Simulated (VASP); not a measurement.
Wanted: the native input for a VASP 6.6.1 run.

- Task: single point
- Functional: PBE
- Dispersion: D3(BJ)
- Potentials or basis: VASP PAW PBE potentials, release 64 (C, F)
- Cutoff: 600 eV
- k mesh: 6 × 6 × 6
- Occupations: gaussian, width 0.1 eV
- Spin: collinear spin
- Starting moments: [1.0, 1.0, 1.0, 1.0, 1.0] μB
- Dipole correction: no
- Further INCAR settings: ALGO = Normal; EDIFF = 1e-06; NBANDS = 24

The structure of C4F lies in POSCAR:

```
C4F
1.0
   -2.2827518273      2.2827518273      2.2827518273
    2.2827518273     -2.2827518273      2.2827518273
    2.2827518273      2.2827518273     -2.2827518273
C F
4 1
Direct
    0.5000000000      0.5000000000      0.5000000000
    0.0000000000      0.0000000000      0.5000000000
    0.0000000000      0.5000000000      0.0000000000
    0.5000000000      0.0000000000      0.0000000000
    0.0000000000      0.0000000000      0.0000000000
```

The cell was generated, and may not be a known phase.

The input as run:

INCAR

```
  PREC = Accurate
  ENCUT = 600
  EDIFF = 1E-6
  ISMEAR = 0
  SIGMA = 0.1
  LREAL = False
  LASPH = True
  NELM = 200
  ALGO = Normal
  ISIF = 2
  LWAVE = False
  LCHARG = False
  ISPIN = 2
  MAGMOM = 1 1 1 1 1
  LORBIT = 11
  GGA = PE
  IVDW = 12
  NBANDS = 24
  GGA_COMPAT = False
```

KPOINTS

```
Automatic mesh
0
Gamma
  6 6 6
```

Potentials or basis: VASP PAW PBE potentials, release 64 (C, F).

Launch:

```bash
$ cat potpaw_PBE.64/C/POTCAR potpaw_PBE.64/F/POTCAR > POTCAR
$ mpirun -np 1 vasp_std > vasp.out
```

It gave:

| Quantity | Value |
| --- | --- |
| Pressure | -0.2 GPa |
| Net moment | 0.00 μB per cell |
| Valence electrons inside the program's atomic spheres | C 1.99; F 6.00 |
| Dispersion energy per atom | -0.195 eV |

Run time: 37 s on 1 thread of Intel(R) Xeon(R) Processor (Emerald Rapids) (shared host), peak memory 0.21 GiB.
